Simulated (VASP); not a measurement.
Input of a VASP 6.6.1 run:

The input INCAR:

```
SYSTEM = H
PREC = Accurate
ENCUT = 500
EDIFF = 1E-6
ISMEAR = 0
SIGMA = 0.01
LREAL = .FALSE.
LASPH = .TRUE.
NELM = 120
ALGO = Normal
ISIF = 2
LWAVE = .FALSE.
LCHARG = .FALSE.
GGA = PS
NBANDS = 8
GGA_COMPAT = .FALSE.
```

File KPOINTS:

```
regular mesh
0
G
  2 2 2
  0 0 0
```

Contents of POSCAR:

```
H
1.0
   10.0000000000      0.0000000000      0.0000000000
    0.0000000000     10.5000000000      0.0000000000
    0.0000000000      0.0000000000     11.0000000000
H
2
Direct
    0.5000000000      0.5000000000      0.4655152238
    0.5000000000      0.5000000000      0.5344847762
```

Potentials or basis: VASP PAW PBE potentials, release 64 (H).

The run is started by

```bash
$ cat potpaw_PBE.64/H/POTCAR > POTCAR
$ mpirun -np 1 vasp_std > vasp.out
```

Task: What does it give for the largest force?

Result: 0.007 eV/Å.

Task: Predict the gap between the frontier levels.

Result: 9.97 eV.

Forces on the atoms (eV/Å):
```
H    0.000  0.000  0.007
H    0.000  0.000 -0.007
```

Caveat: the PAW data sets were made with another functional, which shifts forces and pressure a little.

The PBEsol single point behind this (2 atoms in its input) took 1.9 min on one MPI rank of Intel Xeon (Emerald Rapids). The host was shared with other jobs, which can slow a run.
